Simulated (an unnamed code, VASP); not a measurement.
**PtSe: VASP and the unnamed code over several settings**

```
Pt Se
1.0
     3.70187    0.00000    0.00000
    -1.85094    3.20591    0.00000
     0.00000    0.00000    3.61284
Pt Se
1 1
Direct
  0.00000 0.00000 0.00000
  0.66667 0.33333 0.50000
```

Single points on this cell with VASP 6.6.1 and the unnamed code. Each row is one pair of runs. Alike in all rows: spin: off; k mesh: 4 × 4 × 4; smearing: fermi-dirac, width 0.05 eV; VASP's potentials, cutoff: VASP PAW PBE potentials, release 64 (Pt, Se), 400 eV; the unnamed code's potentials, cutoff: unnamed-code PAW, 420 eV.

| level | gap on the k mesh at the Fermi level (eV), VASP | gap on the k mesh at the Fermi level (eV), the unnamed code | pressure (GPa), VASP | pressure (GPa), the unnamed code |
| --- | --- | --- | --- | --- |
| PBE-based screened hybrid | none | none | -14.9 | -14.7 |
| PBE0 | none | none | -15.8 | -15.5 |
| B3LYP | none | none | -8.8 | -8.8 |

Pressure (GPa): the two programs differ by at most 0.32.

VASP's potentials hold 16 valence electrons a cell and the unnamed code's 34, so a difference there can come from the potentials and not from the codes.

A gap of «none» marks a metal or a gap that the smearing closes.

The k mesh is coarse, so the values compare programs but aren't converged. Spin-orbit coupling is off throughout.

The unnamed code was a development build.
